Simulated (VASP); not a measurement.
# MgS (P6_3mc) in VASP: single point with HSE06

Aim: the single point of MgS with HSE06.

All numbers are computed with VASP 6.6.1; they aren't measurements. Logs are shortened: lines on timing, memory, paths and dates and some standing lists are left out, and cuts for length are marked.

**1. The cell of the first run**

It takes space group P6_3mc (No. 186, hexagonal). Conventional cell: a = 4.029 Å, b = 4.029 Å, c = 6.587 Å, α = 90.00°, β = 90.00°, γ = 120.00°. Mg (site symmetry 3m) has 4 S at 2.46 to 2.48 Å within 3.3 Å. Within 3.3 Å of S (site symmetry 3m) lie 4 Mg at 2.46 to 2.48 Å.

**2. Single point, HSE06 (uniaxial z strain +2.1%)**

POSCAR reads:

```
MgS
1.0
    4.0286256366      0.0000000000      0.0000000000
   -2.0143128183      3.4888921436      0.0000000000
    0.0000000000      0.0000000000      6.5873533515
Mg S
2 2
Direct
    0.3333333333      0.6666666667     -0.0007067579
    0.6666666667      0.3333333333      0.4992932421
    0.3333333333      0.6666666667      0.3757067579
    0.6666666667      0.3333333333      0.8757067579
```

INCAR.step1 reads:

```
PREC = Accurate ; ENCUT = 450
EDIFF = 1E-5 ; ISMEAR = 0
SIGMA = 0.01 ; LREAL = F
LASPH = T ; NELM = 120
ALGO = Normal ; ISIF = 2
LWAVE = T ; LCHARG = F
NBANDS = 16 ; GGA = PE
GGA_COMPAT = F ; KPAR = 8
```

INCAR.step2 reads:

```
PREC = Accurate ; ENCUT = 450
EDIFF = 1E-6 ; ISMEAR = 0
SIGMA = 0.01 ; LREAL = F
LASPH = T ; NELM = 120
ALGO = Normal ; ISIF = 2
LWAVE = F ; LCHARG = F
GGA = PE ; LHFCALC = T
HFSCREEN = 0.2079 ; PRECFOCK = Normal
NBANDS = 16 ; ISTART = 1
GGA_COMPAT = F ; KPAR = 8
```

KPOINTS reads:

```
Automatic mesh
0
Gamma
  6 6 4
```

Potentials or basis: VASP PAW PBE potentials, release 64 (Mg, S).

Started as:

```bash
$ cat potpaw_PBE.64/Mg/POTCAR potpaw_PBE.64/S/POTCAR > POTCAR
$ cp INCAR.step1 INCAR
$ mpirun -np 8 vasp_std > vasp.out
$ cp INCAR.step2 INCAR
$ mpirun -np 8 vasp_std > vasp.out
```

OUTCAR:

```text
PREC = Accurate
   ENCUT = 450
   EDIFF = 1E-6
   ISMEAR = 0
   LREAL = F
   LASPH = T
   NELM = 120
   ISIF = 2
   GGA = PE
   LHFCALC = T
   HFSCREEN = 0.2079
   PRECFOCK = Normal
   ISTART = 1

 ion  position               nearest neighbor table
   1  0.333  0.667  0.999-   4 2.46   4 2.46   4 2.46   3 2.48
   2  0.667  0.333  0.499-   3 2.46   3 2.46   3 2.46   4 2.48
   3  0.333  0.667  0.376-   2 2.46   2 2.46   2 2.46   1 2.48
   4  0.667  0.333  0.876-   1 2.46   1 2.46   1 2.46   2 2.48

  LATTYP: Found a hexagonal cell.
 ALAT       =     4.0286256366
 C/A-ratio  =     1.6351366311

  Lattice vectors:

 A1 = (   4.0286256366,   0.0000000000,   0.0000000000)
 A2 = (  -2.0143128183,   3.4888921436,   0.0000000000)
 A3 = (   0.0000000000,   0.0000000000,   6.5873533515)

Analysis of symmetry for initial positions (statically):
=====================================================================
 Subroutine PRICEL returns:
 Original cell was already a primitive cell.

 Routine SETGRP: Setting up the symmetry group for a
 hexagonal supercell.

 Subroutine GETGRP returns: Found 12 space group operations
 (whereof  6 operations were pure point group operations)
 out of a pool of 24 trial point group operations.

The static configuration has the point symmetry C_3v.
 The point group associated with its full space group is C_6v.

Analysis of symmetry for dynamics (positions and initial velocities):
=====================================================================
 Subroutine PRICEL returns:
 Original cell was already a primitive cell.

 Routine SETGRP: Setting up the symmetry group for a
 hexagonal supercell.

 Subroutine GETGRP returns: Found 12 space group operations
 (whereof  6 operations were pure point group operations)
 out of a pool of 24 trial point group operations.

The dynamic configuration has the point symmetry C_3v.
 The point group associated with its full space group is C_6v.

 Subroutine INISYM returns: Found 12 space group operations
 (whereof  6 operations are pure point group operations),
 and found     1 'primitive' translations

----------------------------------------------------------------------------------------

                                     Primitive cell

  volume of cell :      92.5882

  direct lattice vectors                    reciprocal lattice vectors
     4.028625637  0.000000000  0.000000000     0.248223610  0.143311968  0.000000000
    -2.014312818  3.488892144  0.000000000     0.000000000  0.286623936  0.000000000
     0.000000000  0.000000000  6.587353352     0.000000000  0.000000000  0.151806036

  length of vectors
     4.028625637  4.028625637  6.587353352     0.286623936  0.286623936  0.151806036

  position of ions in fractional coordinates (direct lattice)
     0.333333333  0.666666667  0.999293242
     0.666666667  0.333333333  0.499293242
     0.333333333  0.666666667  0.375706758
     0.666666667  0.333333333  0.875706758

  ion indices of the primitive-cell ions
   primitive index   ion index
                 1           1
                 2           2
                 3           3
                 4           4

----------------------------------------------------------------------------------------

 KPOINTS: Automatic mesh

Automatic generation of k-mesh.
 Grid dimensions read from file:
 generate k-points for:    6    6    4

 Generating k-lattice:

  Cartesian coordinates                     Fractional coordinates (reciprocal lattice)
     0.041370602  0.023885328  0.000000000     0.166666667  0.000000000  0.000000000
     0.000000000  0.047770656  0.000000000     0.000000000  0.166666667  0.000000000
     0.000000000  0.000000000  0.037951509     0.000000000  0.000000000  0.250000000

  Length of vectors
     0.047770656  0.047770656  0.037951509

  Shift w.r.t. Gamma in fractional coordinates (k-lattice)
     0.000000000  0.000000000  0.000000000

 Subroutine IBZKPT returns following result:
 ===========================================

 Found     21 irreducible k-points:

 Following reciprocal coordinates:
            Coordinates               Weight
  0.000000  0.000000  0.000000      1.000000
  0.166667  0.000000  0.000000      6.000000
  0.333333  0.000000  0.000000      6.000000
  0.500000  0.000000  0.000000      3.000000
  0.166667  0.166667  0.000000      6.000000
  0.333333  0.166667  0.000000     12.000000
[... 13 lines left out ...]
  0.333333  0.166667  0.500000     12.000000
  0.333333  0.333333  0.500000      2.000000
   k-points           NKPTS =     21   k-points in BZ     NKDIM =    144   number of bands    NBANDS=     16
   number of dos      NEDOS =    301   number of ions     NIONS =      4
   total plane-waves  NPLWV =  37632
   dimension x,y,z NGX =    28 NGY =   28 NGZ =   48
   dimension x,y,z NGXF=    56 NGYF=   56 NGZF=   96
   ions per type =               2   2
   NGX,Y,Z   is equivalent  to a cutoff of  11.55, 11.55, 12.11 a.u.
   NGXF,Y,Z  is equivalent  to a cutoff of  23.11, 23.11, 24.23 a.u.
 SYSTEM =  unknown system
   PREC   = accura    normal or accurate (medium, high low for compatibility)
   ISTART =      1    job   : 0-new  1-cont  2-samecut
   ICHARG =      0    charge: 1-file 2-atom 10-const
   ISPIN  =      1    spin polarized calculation?
   LNONCOLLINEAR =      F non collinear calculations
   LSORBIT =      F    spin-orbit coupling
   LASPH  =      T    aspherical Exc in radial PAW
   ENCUT  =  450.0 eV  33.07 Ry    5.75 a.u.   6.97  6.97 11.39*2*pi/ulx,y,z
   NELM   =    120;   NELMIN=  2; NELMDL=  0     # of ELM steps
   EDIFF  = 0.1E-05   stopping-criterion for ELM
   LREAL  =      F    real-space projection
   EDIFFG = 0.1E-04   stopping-criterion for IOM
   NSW    =      0    number of steps for IOM
   IBRION =     -1    ionic relax: 0-MD 1-quasi-New 2-CG
   NFREE  =      0    steps in history (QN), initial steepest desc. (CG)
   ISIF   =      2    stress and relaxation
   ISYM   =      3    0-nonsym 1-usesym 2-fastsym
   POTIM  = 0.5000    time-step for ionic-motion
   TEBEG  =    0.0;   TEEND  =   0.0 temperature during run
   PSTRESS=    0.0 pullay stress
   NELECT =      16.0000    total number of electrons
   NUPDOWN=      -1.0000    fix difference up-down
   EMIN   =  10.00;   EMAX   =-10.00  energy-range for DOS
   EFERMI =   0.00;   METHOD = LEGACY
   ISMEAR =     0;   SIGMA  =   0.01  broadening in eV -4-tet -1-fermi 0-gaus
   EFERMI_NEDOS =   21; number of points for ismear=-14 and -15
   IALGO  =     38    algorithm
   IMIX   =      1    mixing-type and parameters
     AMIX     =   0.40;   BMIX     =  1.00
     AMIX_MAG =   1.60;   BMIX_MAG =  1.00
  volume/ion in A,a.u.               =      23.15       156.20
  Fermi-wavevector in a.u.,A,eV,Ry     =   0.911863  1.723172 11.313169  0.831494
  Thomas-Fermi vector in A             =   2.036192
   LORBIT       =      0    0 simple, 1 ext, 2 COOP (PROOUT), +10 PAW based schemes
   GGA     = PE    functional components
   LHFCALC =     T    Hartree Fock is set to
   PRECFOCK=normal    Normal, Fast or Accurate (Low or Medium for compatibility)
   ENCUT4O =  -1.0   cutoff for four orbital integrals eV
   NKREDX  =     1    reduce k-point grid by
   NKREDY  =     1    reduce k-point grid by
   NKREDZ  =     1    reduce k-point grid by
   AEXX    =    0.2500 exact exchange contribution
   HFSCREEN=    0.2079 screening length (either q_TF or 0.3 A-1)
   HFSCREENC=   0.2079 screening length for correlation (either q_TF or 0.3 A-1)
   ENCUTFOCK=  -1.0 apply spherical cutoff to Coloumb kernel
   IVDW    =     0    specifies the selected vdW correction
   LEPSILON=     F    determine dielectric tensor
   LRPA    =     F    only Hartree local field effects (RPA)
 non-spin polarized calculation
 Gauss-broadening in eV      SIGMA  =   0.01
  energy-cutoff  :      450.00
  volume of cell :       92.59
 maximum number of plane-waves:      2022
 NGX is ok and might be reduce to    28

 number of electron      15.9999998 magnetization

 Free energy of the ion-electron system (eV)
  ---------------------------------------------------
  ext. energy  EPLUGINS =         0.00000000
  ---------------------------------------------------
  free energy    TOTEN  =       -19.71680215 eV

  energy without entropy =      -19.71680215  energy(sigma->0) =      -19.71680215

 E-fermi :   0.2918     XC(G=0):  -6.9515

 val. band max:        0.2296211685   @ k =   0.0000   0.0000   0.0000
 cond. band min:       4.7041359392   @ k =   0.0000   0.0000   0.0000
 fundamental gap:      4.4745147707
 Fermi energy:         0.2918478164

 k-point     1 :       0.0000    0.0000    0.0000
  band No.  band energies     occupation
      1     -12.1542      2.00000
      2     -11.4284      2.00000
      3      -3.1232      2.00000
      4      -0.1802      2.00000
      5      -0.1802      2.00000
      6       0.2265      2.00000
[... 8 lines left out ...]
     15      10.1183      0.00000
     16      10.4835      0.00000

 k-point     2 :       0.1667    0.0000    0.0000
  band No.  band energies     occupation
      1     -12.0105      2.00000
      2     -11.3536      2.00000
      3      -2.8901      2.00000
      4      -0.9914      2.00000
      5      -0.5993      2.00000
      6      -0.3988      2.00000
[... 8 lines left out ...]
     15      10.0641      0.00000
     16      10.3695      0.00000

 k-point     3 :       0.3333    0.0000    0.0000
  band No.  band energies     occupation
      1     -11.6706      2.00000
      2     -11.2228      2.00000
      3      -2.4206      2.00000
      4      -2.1279      2.00000
      5      -1.7569      2.00000
      6      -0.7521      2.00000
[... 8 lines left out ...]
     15      10.0971      0.00000
     16      11.8075      0.00000
[... 305 lines left out ...]
 k-point    20 :       0.3333    0.1667    0.5000
  band No.  band energies     occupation
      1     -11.3193      2.00000
      2     -11.3193      2.00000
      3      -2.7225      2.00000
      4      -2.7225      2.00000
      5      -1.1462      2.00000
      6      -1.1462      2.00000
[... 8 lines left out ...]
     15      11.0096      0.00000
     16      11.0096      0.00000

 k-point    21 :       0.3333    0.3333    0.5000
  band No.  band energies     occupation
      1     -11.2504      2.00000
      2     -11.2504      2.00000
      3      -2.5916      2.00000
      4      -2.5916      2.00000
      5      -1.7447      2.00000
      6      -1.7447      2.00000
[... 8 lines left out ...]
     15      10.8802      0.00000
     16      10.8802      0.00000

------------------------ aborting loop because EDIFF is reached ----------------------------------------

  FORCE on cell =-STRESS in cart. coord.  units (eV):
  Direction    XX          YY          ZZ          XY          YZ          ZX
  --------------------------------------------------------------------------------------
  -------------------------------------------------------------------------------------
  Total       -0.5574965     -0.5574965     -1.1303254      0.0000000      0.0000000     -0.0000000
  in kB       -9.6471119     -9.6471119    -19.5595403      0.0000000      0.0000000     -0.0000000
  external PRESSURE =     -12.9512547 kB  Pullay stress =       0.0000000 kB

 VOLUME and BASIS-vectors are now :
 -----------------------------------------------------------------------------
  energy-cutoff  :      450.00
  volume of cell :       92.59
      direct lattice vectors                 reciprocal lattice vectors
     4.028625637  0.000000000  0.000000000     0.248223610  0.143311968  0.000000000
    -2.014312818  3.488892144  0.000000000     0.000000000  0.286623936  0.000000000
     0.000000000  0.000000000  6.587353352     0.000000000  0.000000000  0.151806036

 POSITION                                       TOTAL-FORCE (eV/Angst)
 -----------------------------------------------------------------------------------
     -0.00000      2.32593      6.58270        -0.000000     -0.000000     -0.005887
      2.01431      1.16296      3.28902        -0.000000     -0.000000     -0.005887
     -0.00000      2.32593      2.47491        -0.000000      0.000000      0.005887
      2.01431      1.16296      5.76859         0.000000     -0.000000      0.005887
 -----------------------------------------------------------------------------------
    total drift:                                0.000000      0.000000     -0.000048

  FREE ENERGIE OF THE ION-ELECTRON SYSTEM (eV)
  ---------------------------------------------------
  free  energy   TOTEN  =       -19.7168021492 eV

  energy  without entropy=      -19.7168021492  energy(sigma->0) =      -19.71680215
```

Run time: 9.3 min. Hardware: 8 MPI ranks of Intel Xeon Platinum 8259CL at 2.50GHz (Skylake/Cascade Lake), shared host; peak memory 0.32 GiB.

Results:

```yaml
Free_energy: -19.7168 eV
Pressure: -1.3 GPa
Largest_force: 0.006 eV/Å
Band_gap_on_the_k_mesh: 4.47 eV
```

Forces on the atoms (eV/Å):
```
Mg   0.000  0.000 -0.006
Mg   0.000  0.000 -0.006
S    0.000  0.000  0.006
S    0.000  0.000  0.006
```

Stress tensor (GPa, compression positive):
```
-0.96  0.00  0.00
 0.00 -0.96  0.00
 0.00  0.00 -1.96
```

Caveat: the cell differs from its parent crystal (uniaxial z strain +2.1%); the structure was generated, so it needn't be the stable form of MgS; the PAW data sets were made with another functional, which shifts forces and pressure a little.
